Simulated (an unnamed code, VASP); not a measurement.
## Two plane-wave programs on SnO

```
Sn O
1.0
     3.81370    0.00000    0.00000
     0.00000    3.81370    0.00000
     0.00000    0.00000    4.88691
Sn O
2 2
Cartesian
  1.9068 0.0000 3.7367
  0.0000 1.9068 1.1503
  0.0000 0.0000 0.0000
  1.9068 1.9068 0.0000
```

Alike in both runs: functional b88 exchange, pbe correlation; k mesh 7 × 7 × 6; occupations fermi-dirac, width 0.05 eV; no spin polarisation.

```csv
,VASP,unnamed code
version,VASP 6.6.1,unnamed code
potentials or method,"VASP PAW PBE potentials, release 64 (Sn_d, O_h)",unnamed-code PAW
plane-wave cutoff (eV),1340,420
valence electrons in the cell,40,40
task,single point,band structure
```

The unnamed code gave:

| Property | Result |
| --- | --- |
| gap on the k mesh at the Fermi level (eV) | 0.39 |
| least direct gap on the mesh (eV) | 2.09 |
| pressure (GPa) | 3.3 |
| traceless stress, the component that is largest in VASP (GPa) | -0.60 |
| rms of the force components (eV/Å) | 0.137 |

Q: What did VASP give for the same quantities?

A: gap on the k mesh at the Fermi level (eV): 0.40; least direct gap on the mesh (eV): 2.06; pressure (GPa): 3.5; traceless stress, the component that is largest in VASP (GPa): -0.57; rms of the force components (eV/Å): 0.168.

VASP's potentials were made for PBE, not for b88 exchange, pbe correlation. Atom by atom the forces differ by 0.031 eV/Å (rms over components). With one functional, cell and mesh, what is left measures potentials, basis and numerics.

Noted on the unnamed code's run: the k mesh misses the band edges, so the gap on the mesh is wider than the one along the path.

Time and hardware:

|  | VASP | unnamed code |
| --- | --- | --- |
| wall time | not given | 4.1 s |
| run on | 1 core | 2 threads |
| processor | AMD EPYC 7R43 (Zen 3) | Intel Xeon Platinum 8581C (Emerald Rapids) |
| launch command | `mpirun -np 1 vasp_std > vasp.out` | `dft run input.yaml --threads 2 --pin off --max-ram 5120MiB --backend cpu --events-out ev --progress --plain --runs-dir out` |

Each time is that of a single run on a shared host, so it is rough. A time includes anything else that the run computed. The unnamed code was a development build.
